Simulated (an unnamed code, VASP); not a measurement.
One calculation of Pd, two programs

```
CELL_PARAMETERS angstrom
2.70939 0.00000 0.00000
-1.35470 2.34640 0.00000
0.00000 0.00000 8.93446
ATOMIC_POSITIONS crystal
Pd 0.00000 0.00000 0.00000
Pd 0.00000 0.00000 0.50000
Pd 0.33333 0.66667 0.25000
Pd 0.66667 0.33333 0.75000
```

Alike in both runs: functional LDA; k mesh 13 × 13 × 4; occupations fermi-dirac, width 0.1 eV; no spin polarisation.

The unnamed code relaxed the structure, and its values are those at the end. VASP's run is a single point on that final structure, the one shown.

```csv
,VASP,unnamed code
version,VASP 6.6.1,unnamed code
potentials or method,"VASP PAW LDA potentials, release 64 (Pd), cutoff 520 eV","plane waves (420 eV) with PAW, scalar-relativistic"
valence electrons in the cell,40,72
```

|  | VASP | unnamed code | unnamed code less VASP |
| --- | --- | --- | --- |
| pressure (GPa) | 0.3 | 0.0 | -0.27 |

LDA's correlation is that of Perdew and Zunger in VASP and of Perdew and Wang (1992) in the unnamed code. VASP's potentials hold 40 valence electrons a cell and the unnamed code's 72, so a difference there can come from the potentials and not from the codes.

Cost of the runs:

|  | unnamed code | VASP |
| --- | --- | --- |
| wall time | 11 s | not given |
| run on | 2 threads | 1 core |
| processor | Intel Xeon 6975P-C (Granite Rapids) | Intel Xeon 6975P-C (Granite Rapids) |
| launch command | not recorded | `mpirun -np 1 vasp_std > vasp.out` |

Each run was timed once on a shared host, so it is rough. The unnamed code's time covers its whole relaxation, of 7 steps. The unnamed code was a development build. These times show the scale of the cost.
